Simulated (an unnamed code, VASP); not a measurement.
Two plane-wave programs on MnO2

```xyz
3
Lattice="2.7983 0.0000 0.0000 -1.3991 2.4234 0.0000 0.0000 0.0000 4.5074" Properties=species:S:1:pos:R:3 pbc="T T T"
Mn    0.0000    0.0000    2.2537
O     0.0000    1.6156    3.1836
O     1.3991    0.8078    1.3239
```

Alike in both runs: task single point; functional LDA; k mesh 11 × 11 × 6; occupations fermi-dirac, width 0.05 eV; collinear spin.

|  | VASP | unnamed code |
| --- | --- | --- |
| version | VASP 6.6.1 | unnamed code |
| potentials or method | VASP PAW LDA potentials, release 64 (Mn_sv, O) | unnamed-code PAW |
| plane-wave cutoff (eV) | 700 | 420 |
| valence electrons in the cell | 27 | 27 |

VASP gave:

| Quantity | Value |
| --- | --- |
| gap on the k mesh at the Fermi level (eV) | 0.08 |
| least direct gap on the mesh (eV) | 0.11 |
| pressure (GPa) | 4.4 |
| traceless stress, the component that is largest in VASP (GPa) | -1.59 |
| rms of the force components (eV/Å) | 0.197 |
| net moment per atom (μB) | 1.00 |
| size of the moment on the site where the two differ most (μB) | 2.62 |

Question: What did the unnamed code give for the same quantities?

Answer: gap on the k mesh at the Fermi level (eV): 0.20; least direct gap on the mesh (eV): 0.23; pressure (GPa): 4.3; traceless stress, the component that is largest in VASP (GPa): -1.30; rms of the force components (eV/Å): 0.183; net moment per atom (μB): 1.00; size of the moment on the site where the two differ most (μB): 2.40.

LDA's correlation is that of Perdew and Zunger in VASP and of Perdew and Wang (1992) in the unnamed code. Site moments also hang on the region over which each program counts them. Atom by atom the forces differ by 0.014 eV/Å (rms over components).

Noted on the unnamed code's run: Pulay correction over one GPa; odd divisions of the mesh miss points on the zone boundary, where band edges often lie, so the gap on the mesh can be too wide.

Time and hardware:

|  | VASP | unnamed code |
| --- | --- | --- |
| wall time | not given | 9 s |
| run on | 1 core | 1 thread |
| processor | Intel Xeon Platinum 8488C (Sapphire Rapids) | Intel Xeon at 2.3 GHz |
| launch command | `mpirun -np 1 vasp_std > vasp.out` | `dft run input.yaml --threads 1 --pin off --max-ram 3584MiB --backend cpu --events-out ev --progress --plain --runs-dir out` |

Each run was timed once on a host shared with other jobs, which can slow it. A time includes anything else that the run computed. The unnamed code was a development build. These times show the scale of the cost.
